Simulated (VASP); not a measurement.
Here is a VASP 6.6.1 calculation.

File INCAR:

```
PREC     = Accurate       # precision mode
ENCUT    = 520            # plane-wave cutoff, eV
EDIFF    = 1E-7           # SCF threshold, eV
ISMEAR   = 0              # smearing method
SIGMA    = 0.02           # smearing width, eV
LREAL    = F              # projectors in reciprocal space
LASPH    = T              # aspherical terms in the spheres
NELM     = 80             # most SCF steps
ALGO     = Normal         # electronic algorithm
ISIF     = 2              # what is computed and relaxed
LWAVE    = F              # write WAVECAR
LCHARG   = F              # write CHGCAR
GGA      = PE             # functional
NBANDS   = 35             # bands
```

KPOINTS

```
regular mesh
0
Gamma
  12 12 2
```

Contents of POSCAR:

```
MoS2
1.0
    3.1853101176      0.0000000000      0.0000000000
   -1.5926550588      2.7585594808      0.0000000000
    0.0000000000      0.0000000000     14.7393137561
Mo S
2 4
Direct
    0.3333333333      0.6666666667      0.2500000000
    0.6666666667      0.3333333333      0.7500000000
    0.3333333333      0.6666666667      0.6440064111
    0.6666666667      0.3333333333      0.1440064111
    0.3333333333      0.6666666667      0.8559935889
    0.6666666667      0.3333333333      0.3559935889
```

Potentials or basis: VASP PAW PBE potentials, release 64 (Mo_sv, S).

Run with:

```bash
$ cat potpaw_PBE.64/Mo_sv/POTCAR potpaw_PBE.64/S/POTCAR > POTCAR
$ mpirun -np 1 vasp_std > vasp.out
```

Task: Estimate the pressure.

Result: -0.1 GPa.

Task: Predict the band gap on the k mesh.

Result: 1.45 eV (least direct gap 1.67 eV).

Forces on the atoms (eV/Å):
```
Mo   0.000  0.000  0.000
Mo   0.000  0.000  0.000
S    0.000  0.000  0.007
S    0.000  0.000  0.007
S    0.000  0.000 -0.007
S    0.000  0.000 -0.007
```

Caveat: this functional lacks dispersion, which binds layers or chains, so the pressure and a relaxed spacing across them are unreliable.

**Experimental background.**

From “Multiwavelength excitation Raman Scattering Analysis of bulk and 2 dimensional MoS2: Vibrational properties of atomically thin MoS2 layers”, 2015, arxiv:1506.03228, for a bulk crystal of MoS2 at 300 K: band gap 1.3 eV (indirect).

Measured gap of MoS2: 1.3 eV (indirect; 300 K; “Multiwavelength excitation Raman Scattering Analysis of bulk and 2 dimensional MoS2: Vibrational properties of atomically thin MoS2 layers”, 2015, arxiv:1506.03228). This calculation gives 1.45 eV (+0.15 eV). Spin-orbit coupling on Mo is left out. The value is that of PBE on a finite k mesh, which can miss the band edges, without temperature or zero-point motion.

Timing: the PBE single point behind this (6 atoms in its input) took 66 s on one MPI rank of Intel Xeon 6975P-C (Granite Rapids). The host was shared with other jobs.
